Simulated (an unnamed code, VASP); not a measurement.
Two plane-wave programs on C

INCAR

```
ALGO = Normal
EDIFF = 1E-6
EDIFFG = -0.01
ENCUT = 600
GGA = PE
IBRION = 2
ISIF = 3
ISMEAR = 0
LASPH = True
LCHARG = False
LREAL = False
LWAVE = False
NELM = 60
NSW = 100
PREC = Accurate
SIGMA = 0.02
```

The input KPOINTS:

```
k-points
0
Gamma
  20 20 6
```

POSCAR

```
C
1.0
    0.6407044482     -4.2853374641      0.0000000000
    0.6407044482      4.2853374641      0.0000000000
    0.0000000000      0.0000000000      4.2910227283
C
1
Direct
    0.0000000000      0.0000000000      0.0000000000
```

Input for the unnamed code:

```yaml
crystal:
  lattice:
    - [0.6407044482, -4.2853374641, 0.0]
    - [0.6407044482, 4.2853374641, 0.0]
    - [0.0, 0.0, 4.2910227283]
  atoms:
    - { symbol: C, position: [0.0, 0.0, 0.0] }
basis:
  ecutwfc: 420
kpoints:
  mp_grid: { grid: [20, 20, 6] }
hamiltonian:
  xc: pbe
scf:
  occupations: { method: gaussian, width: 0.02 }
output:
  forces: true
  stress: true
  eigenvalues: true
relax:
  adjacent_minimum: "off"
  f_tol: 0.01
  max_steps: 80
  cell: { stress_tol: 0.05 }
```

Alike in both runs: task relaxation of cell and atoms; functional PBE; k mesh 20 × 20 × 6; occupations gaussian, width 0.02 eV; no spin polarisation.

|  | VASP | unnamed code |
| --- | --- | --- |
| version | VASP 6.6.1 | unnamed code |
| potentials or method | VASP PAW PBE potentials, release 64 (C), cutoff 600 eV | scalar-relativistic, plane waves, PAW |
| valence electrons in the cell | 4 | 4 |

|  | VASP | unnamed code | unnamed code less VASP |
| --- | --- | --- | --- |
| gap on the k mesh at the Fermi level, each at its own relaxed structure (eV) | none | none | - |
| relaxed volume (Å³/atom) | 15.47 | 15.78 | +0.305 |
| relaxed cell length with the largest relative difference (Å) | 3.454 | 3.487 | +0.0330 |

A gap of «none» marks a metal or a gap that the smearing closes.

Noted on VASP's run: the volume moved by over 15 %.
